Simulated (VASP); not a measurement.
# Ta3H in VASP: a series of runs

Ta3H is run at these levels: LDA; tasks: single point.

Program: VASP 6.6.1. These are calculated values, not measurements. Logs are shortened: lines on timing, memory, paths and dates and some standing lists are left out, and cuts for length are marked.

## Step 1: The cell of the first run

The cell holds a slab with vacuum, 8 atoms: a = 4.600 Å, b = 4.600 Å, c = 22.402 Å, α = 90.00°, β = 90.00°, γ = 120.00°.

## Step 2: Single point, LDA

INCAR reads:

```
SYSTEM = Ta3H
PREC = Accurate
ENCUT = 520
EDIFF = 1E-6
ISMEAR = 0
SIGMA = 0.1
LREAL = .FALSE.
LASPH = .TRUE.
NELM = 60
ALGO = Normal
ISIF = 2
LWAVE = .FALSE.
LCHARG = .FALSE.
LDIPOL = .TRUE.
IDIPOL = 3
DIPOL = 0.5 0.5 0.323
GGA = CA
NBANDS = 44
```

KPOINTS reads:

```
Automatic mesh
0
G
  6 6 1
  0 0 0
```

POSCAR reads:

```
Ta3H
1.0
    4.6002247492      0.0000000000      0.0000000000
   -2.3001123746      3.9839114959      0.0000000000
    0.0000000000      0.0000000000     22.4017722044
Ta H
6 2
Direct
    0.6666666667      0.3333333333      0.1785573018
    0.3333333333      0.6666666667      0.2204743848
    0.0000000000      0.0000000000      0.2623914678
    0.6666666667      0.3333333333      0.3016814391
    0.3333333333      0.6666666667      0.3385386112
    0.0000000000      0.0000000000      0.3750494438
    0.1323648915      0.6666666667      0.4522754768
    0.5343017752      0.6666666667      0.4522754768
```

Potentials or basis: VASP PAW LDA potentials, release 64 (Ta_pv, H).

The run is started by

```console
$ cat potpaw_LDA.64/Ta_pv/POTCAR potpaw_LDA.64/H/POTCAR > POTCAR
$ mpirun -np 1 vasp_std > vasp.out
```

OUTCAR:

```text
SYSTEM = Ta3H
   PREC = Accurate
   ENCUT = 520
   EDIFF = 1E-6
   ISMEAR = 0
   LREAL = .FALSE.
   LASPH = .TRUE.
   NELM = 60
   ISIF = 2
   GGA = CA

 ion  position               nearest neighbor table
   1  0.667  0.333  0.179-   4 2.76   2 2.82   2 2.82   2 2.82   3 3.25   3 3.25   3 3.25
   2  0.333  0.667  0.220-   5 2.64   1 2.82   3 2.82   1 2.82   3 2.82   3 2.82   1 2.82   4 3.22
                             4 3.22   4 3.22
   3  0.000  0.000  0.262-   6 2.52   4 2.80   4 2.80   4 2.80   2 2.82   2 2.82   2 2.82   5 3.16
                             5 3.16   5 3.16   1 3.25   1 3.25   1 3.25
   4  0.667  0.333  0.302-   1 2.76   5 2.78   5 2.78   5 2.78   3 2.80   3 2.80   3 2.80   6 3.12
                             6 3.12   6 3.12   2 3.22   2 3.22   2 3.22
   5  0.333  0.667  0.339-   2 2.64   6 2.78   6 2.78   6 2.78   4 2.78   4 2.78   4 2.78   3 3.16
                             3 3.16   3 3.16
   6  0.000  0.000  0.375-   3 2.52   5 2.78   5 2.78   5 2.78   4 3.12   4 3.12   4 3.12
   7  0.132  0.667  0.452-
   8  0.534  0.667  0.452-

  LATTYP: Found a hexagonal cell.
 ALAT       =     4.6002247492
 C/A-ratio  =     4.8697125523

  Lattice vectors:

 A1 = (   4.6002247492,   0.0000000000,   0.0000000000)
 A2 = (  -2.3001123746,   3.9839114959,   0.0000000000)
 A3 = (   0.0000000000,   0.0000000000,  22.4017722044)

Analysis of symmetry for initial positions (statically):
=====================================================================
 Subroutine PRICEL returns:
 Original cell was already a primitive cell.

 Routine SETGRP: Setting up the symmetry group for a
 hexagonal supercell.

 Subroutine GETGRP returns: Found  2 space group operations
 (whereof  2 operations were pure point group operations)
 out of a pool of 24 trial point group operations.

The static configuration has the point symmetry C_1h.

Analysis of symmetry for dynamics (positions and initial velocities):
=====================================================================
 Subroutine PRICEL returns:
 Original cell was already a primitive cell.

 Routine SETGRP: Setting up the symmetry group for a
 hexagonal supercell.

 Subroutine GETGRP returns: Found  2 space group operations
 (whereof  2 operations were pure point group operations)
 out of a pool of 24 trial point group operations.

The dynamic configuration has the point symmetry C_1h.

 Subroutine INISYM returns: Found  2 space group operations
 (whereof  2 operations are pure point group operations),
 and found     1 'primitive' translations

----------------------------------------------------------------------------------------

                                     Primitive cell

  volume of cell :     410.5548

  direct lattice vectors                    reciprocal lattice vectors
     4.600224749  0.000000000  0.000000000     0.217380683  0.125504796  0.000000000
    -2.300112375  3.983911496  0.000000000     0.000000000  0.251009592  0.000000000
     0.000000000  0.000000000 22.401772204     0.000000000  0.000000000  0.044639325

  length of vectors
     4.600224749  4.600224749 22.401772204     0.251009592  0.251009592  0.044639325

  position of ions in fractional coordinates (direct lattice)
     0.666666667  0.333333333  0.178557302
     0.333333333  0.666666667  0.220474385
     0.000000000  0.000000000  0.262391468
     0.666666667  0.333333333  0.301681439
     0.333333333  0.666666667  0.338538611
     0.000000000  0.000000000  0.375049444
     0.132364892  0.666666667  0.452275477
     0.534301775  0.666666667  0.452275477

  ion indices of the primitive-cell ions
   primitive index   ion index
                 1           1
                 2           2
                 3           3
                 4           4
                 5           5
                 6           6
                 7           7
                 8           8

----------------------------------------------------------------------------------------

 KPOINTS: Automatic mesh

Automatic generation of k-mesh.
 Grid dimensions read from file:
 generate k-points for:    6    6    1

 Generating k-lattice:

  Cartesian coordinates                     Fractional coordinates (reciprocal lattice)
     0.036230114  0.020917466  0.000000000     0.166666667  0.000000000  0.000000000
     0.000000000  0.041834932  0.000000000     0.000000000  0.166666667  0.000000000
     0.000000000  0.000000000  0.044639325     0.000000000  0.000000000  1.000000000

  Length of vectors
     0.041834932  0.041834932  0.044639325

  Shift w.r.t. Gamma in fractional coordinates (k-lattice)
     0.000000000  0.000000000  0.000000000

 Subroutine IBZKPT returns following result:
 ===========================================

 Found     13 irreducible k-points:

 Following reciprocal coordinates:
            Coordinates               Weight
  0.000000  0.000000  0.000000      1.000000
  0.166667  0.000000  0.000000      4.000000
  0.000000  0.166667  0.000000      2.000000
  0.333333  0.000000  0.000000      4.000000
  0.000000  0.333333  0.000000      2.000000
  0.500000  0.000000  0.000000      2.000000
  0.000000  0.500000  0.000000      1.000000
  0.166667  0.166667  0.000000      4.000000
 -0.333333  0.166667  0.000000      2.000000
  0.333333  0.166667  0.000000      4.000000
 -0.166667  0.500000  0.000000      4.000000
  0.500000  0.333333  0.000000      4.000000
  0.333333  0.333333  0.000000      2.000000
   k-points           NKPTS =     13   k-points in BZ     NKDIM =     13   number of bands    NBANDS=     44
   number of dos      NEDOS =    301   number of ions     NIONS =      8
   total plane-waves  NPLWV = 217728
   dimension x,y,z NGX =    36 NGY =   36 NGZ =  168
   dimension x,y,z NGXF=    72 NGYF=   72 NGZF=  336
   ions per type =               6   2
   NGX,Y,Z   is equivalent  to a cutoff of  13.01, 13.01, 12.47 a.u.
   NGXF,Y,Z  is equivalent  to a cutoff of  26.02, 26.02, 24.93 a.u.
 SYSTEM =  Ta3H
   PREC   = accura    normal or accurate (medium, high low for compatibility)
   ISTART =      0    job   : 0-new  1-cont  2-samecut
   ICHARG =      2    charge: 1-file 2-atom 10-const
   ISPIN  =      1    spin polarized calculation?
   LNONCOLLINEAR =      F non collinear calculations
   LSORBIT =      F    spin-orbit coupling
   LASPH  =      T    aspherical Exc in radial PAW
   ENCUT  =  520.0 eV  38.22 Ry    6.18 a.u.   8.55  8.55 41.65*2*pi/ulx,y,z
   NELM   =     60;   NELMIN=  2; NELMDL= -5     # of ELM steps
   EDIFF  = 0.1E-05   stopping-criterion for ELM
   LREAL  =      F    real-space projection
[... 7 lines left out ...]
   TEBEG  =    0.0;   TEEND  =   0.0 temperature during run
   PSTRESS=    0.0 pullay stress
   NELECT =      68.0000    total number of electrons
   NUPDOWN=      -1.0000    fix difference up-down
   EMIN   =  10.00;   EMAX   =-10.00  energy-range for DOS
   EFERMI =   0.00;   METHOD = LEGACY
   ISMEAR =     0;   SIGMA  =   0.10  broadening in eV -4-tet -1-fermi 0-gaus
   EFERMI_NEDOS =   21; number of points for ismear=-14 and -15
   IALGO  =     38    algorithm
   IMIX   =      4    mixing-type and parameters
     AMIX     =   0.40;   BMIX     =  1.00
     AMIX_MAG =   1.60;   BMIX_MAG =  1.00
  volume/ion in A,a.u.               =      51.32       346.32
  Fermi-wavevector in a.u.,A,eV,Ry     =   0.899057  1.698972 10.997647  0.808304
  Thomas-Fermi vector in A             =   2.021844
   LORBIT       =      0    0 simple, 1 ext, 2 COOP (PROOUT), +10 PAW based schemes
   GGA     = CA    functional components
   LHFCALC =     F    Hartree Fock is set to
   AEXX    =    0.0000 exact exchange contribution
   IVDW    =     0    specifies the selected vdW correction
   LEPSILON=     F    determine dielectric tensor
   LRPA    =     F    only Hartree local field effects (RPA)
 non-spin polarized calculation
 Gauss-broadening in eV      SIGMA  =   0.10
  energy-cutoff  :      520.00
  volume of cell :      410.55
 maximum number of plane-waves:     11105
 NGX is ok and might be reduce to    36

 dipolmoment           0.000000      0.000000     -0.077640 electrons x Angstroem

 number of electron      68.0000005 magnetization

 dipolmoment           0.000000      0.000000      0.173090 electrons x Angstroem

 Free energy of the ion-electron system (eV)
  ---------------------------------------------------
  ext. energy  EPLUGINS =         0.00000000
  ---------------------------------------------------
  free energy    TOTEN  =       -75.02462665 eV

  energy without entropy =      -74.97664539  energy(sigma->0) =      -75.00063602

 E-fermi :  -1.8039     XC(G=0):  -4.5958

 val. band max:       -1.8280874726   @ k =  -0.1667   0.5000   0.0000
 cond. band min:      -1.8038988215   @ k =   0.5000   0.0000   0.0000
 fundamental gap:      0.0241886511
 Fermi energy:        -1.8039346743

 k-point     1 :       0.0000    0.0000    0.0000
  band No.  band energies     occupation
      1     -36.3051      2.00000
      2     -36.2228      2.00000
      3     -36.0224      2.00000
      4     -36.0127      2.00000
      5     -35.9047      2.00000
      6     -35.8962      2.00000
[... 36 lines left out ...]
     43       1.5680      0.00000
     44       1.9343      0.00000

 k-point     2 :       0.1667    0.0000    0.0000
  band No.  band energies     occupation
      1     -36.3207      2.00000
      2     -36.2366      2.00000
      3     -36.0778      2.00000
      4     -36.0349      2.00000
      5     -35.9649      2.00000
      6     -35.9354      2.00000
[... 509 lines left out ...]
 k-point    13 :       0.3333    0.3333    0.0000
  band No.  band energies     occupation
      1     -36.3795      2.00000
      2     -36.3136      2.00000
      3     -36.0755      2.00000
      4     -36.0037      2.00000
      5     -35.9953      2.00000
      6     -35.9816      2.00000
[... 36 lines left out ...]
     43       0.6163      0.00000
     44       0.8340      0.00000

------------------------ aborting loop because EDIFF is reached ----------------------------------------

 vacuum level on the upper side and lower side of the slab       (xc-potential included)         0.690        -0.973

  FORCE on cell =-STRESS in cart. coord.  units (eV):
  Direction    XX          YY          ZZ          XY          YZ          ZX
  --------------------------------------------------------------------------------------
  -------------------------------------------------------------------------------------
  Total       -6.4948563     -5.3446826     -7.3812628      0.0000000      0.5020964      0.0000000
  in kB      -25.3459761    -20.8574587    -28.8051500      0.0000000      1.9594155      0.0000000
  external PRESSURE =     -25.0028616 kB  Pullay stress =       0.0000000 kB

 VOLUME and BASIS-vectors are now :
 -----------------------------------------------------------------------------
  energy-cutoff  :      520.00
  volume of cell :      410.55
      direct lattice vectors                 reciprocal lattice vectors
     4.600224749  0.000000000  0.000000000     0.217380683  0.125504796  0.000000000
    -2.300112375  3.983911496  0.000000000     0.000000000  0.251009592  0.000000000
     0.000000000  0.000000000 22.401772204     0.000000000  0.000000000  0.044639325

 POSITION                                       TOTAL-FORCE (eV/Angst)
 -----------------------------------------------------------------------------------
      2.30011      1.32797      4.00000         0.000000      0.063253      1.987724
     -0.00000      2.65594      4.93902        -0.000000      0.098061     -0.754375
      0.00000      0.00000      5.87803        -0.000000      0.001929     -2.271649
      2.30011      1.32797      6.75820        -0.000000     -0.090211     -0.210822
     -0.00000      2.65594      7.58386        -0.000000      0.259765      2.321957
      0.00000      0.00000      8.40177        -0.000000     -1.019989      2.039684
     -0.92450      2.65594     10.13177         0.173680      0.343596     -1.556260
      0.92450      2.65594     10.13177        -0.173680      0.343596     -1.556260
 -----------------------------------------------------------------------------------
    total drift:                               -0.000000      0.000013      0.000302

  FREE ENERGIE OF THE ION-ELECTRON SYSTEM (eV)
  ---------------------------------------------------
  free  energy   TOTEN  =       -75.0246266549 eV

  energy  without entropy=      -74.9766453919  energy(sigma->0) =      -75.00063602

 vacuum level on the upper side and lower side of the slab         3.547         1.844
```

Wall time 6.3 min (1 thread of Intel Xeon 6975P-C (Granite Rapids), shared host); peak memory 0.47 GiB.

What came out:

```
Free energy            : -75.0246 eV
Largest force          : 2.336 eV/Å
Band gap on the k mesh : zero (bands 34 and 35 overlap by 0.14 eV)
```

Forces in eV/Å, atoms in the order of the input:
```
Ta   0.000  0.063  1.988
Ta   0.000  0.098 -0.754
Ta   0.000  0.002 -2.272
Ta   0.000 -0.090 -0.211
Ta   0.000  0.260  2.322
Ta   0.000 -1.020  2.040
H    0.174  0.344 -1.556
H   -0.174  0.344 -1.556
```

Caveat: spin-orbit coupling is left out, which moves the levels of the heavy elements.

[end of part 1 of 2]

The gap in the log of VASP goes by the Fermi energy; the results here count the filled bands.